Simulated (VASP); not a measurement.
Set up this calculation in VASP 6.6.1, as the native input.

```yaml
Task: single point
Functional: PBE
Potentials_or_basis: VASP PAW PBE potentials, release 64 (Zr_sv, S)
Cutoff: 500 eV
k_mesh: 6 × 6 × 6
Occupations: gaussian, width 0.01 eV
Spin: no spin polarisation
Dipole_correction: no
Further_INCAR_settings: ALGO = Normal; EDIFF = 1e-06; NBANDS = 19
```

The structure of ZrS2 lies in POSCAR:

```
ZrS2
1.0
    1.7823799373      1.0290575366      6.1727897384
   -1.7823799373      1.0290575366      6.1727897384
    0.0000000000     -2.0581150732      6.1727897384
Zr S
1 2
Direct
   -0.0001166497     -0.0001166497     -0.0001166497
    0.4178923889      0.4178923889      0.4178923889
    0.2488909275      0.2488909275      0.2488909275
```

These files were run (other wordings do the same):

INCAR

```
ALGO = Normal
EDIFF = 1E-6
ENCUT = 500
GGA = PE
GGA_COMPAT = False
ISIF = 2
ISMEAR = 0
LASPH = True
LCHARG = False
LREAL = False
LWAVE = False
NBANDS = 19
NELM = 120
PREC = Accurate
SIGMA = 0.01
```

KPOINTS

```
k-points
0
Gamma
  6 6 6
```

Potentials or basis: VASP PAW PBE potentials, release 64 (Zr_sv, S).

Run with:

```console
$ cat potpaw_PBE.64/Zr_sv/POTCAR potpaw_PBE.64/S/POTCAR > POTCAR
$ mpirun -np 1 vasp_std > vasp.out
```

It gave:

```json
{
 "Pressure": "1.3 GPa",
 "Largest force": "0.047 eV/Å",
 "Band gap on the k mesh": "0.22 eV, indirect (least direct gap 1.00 eV)"
}
```

It took 2.8 min on 1 thread of Intel Xeon 8259CL, on a shared host, peak memory 0.32 GiB.
